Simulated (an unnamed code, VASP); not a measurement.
## Two plane-wave programs on Ta2SeO

```xyz
4
Lattice="3.5168 0.0000 0.0000 0.0000 3.5168 0.0000 0.0000 0.0000 4.8532" Properties=species:S:1:pos:R:3 pbc="T T T"
Ta    0.0000    0.0000    0.0000
Ta    1.7584    1.7584    2.4266
Se    0.0000    0.0000    2.4266
O     1.7584    1.7584    0.0000
```

Alike in both runs: functional PBEsol; k mesh 12 × 12 × 10; occupations fermi-dirac, width 0.15 eV; no spin polarisation.

The unnamed code relaxed the structure, and its values are those at the end. VASP's run is a single point on that final structure, the one shown.

```csv
,VASP,unnamed code
version,VASP 6.6.1,unnamed code
potentials or method,"VASP PAW PBE potentials, release 64 (Ta_pv, Se, O)","scalar-relativistic, plane waves, PAW"
plane-wave cutoff (eV),520,420
valence electrons in the cell,34,48
```

|  | VASP | unnamed code | unnamed code less VASP |
| --- | --- | --- | --- |
| gap on the k mesh at the Fermi level (eV) | none | none | - |
| pressure (GPa) | 0.6 | 0.0 | -0.61 |

VASP's potentials were made for PBE, not for PBEsol. A gap of «none» marks a metal or a gap that the smearing closes. With one functional, cell and mesh, what is left measures potentials, basis and numerics. VASP's potentials hold 34 valence electrons a cell and the unnamed code's 48, so a difference there can come from the potentials and not from the codes.

Neither program's run includes spin-orbit coupling.
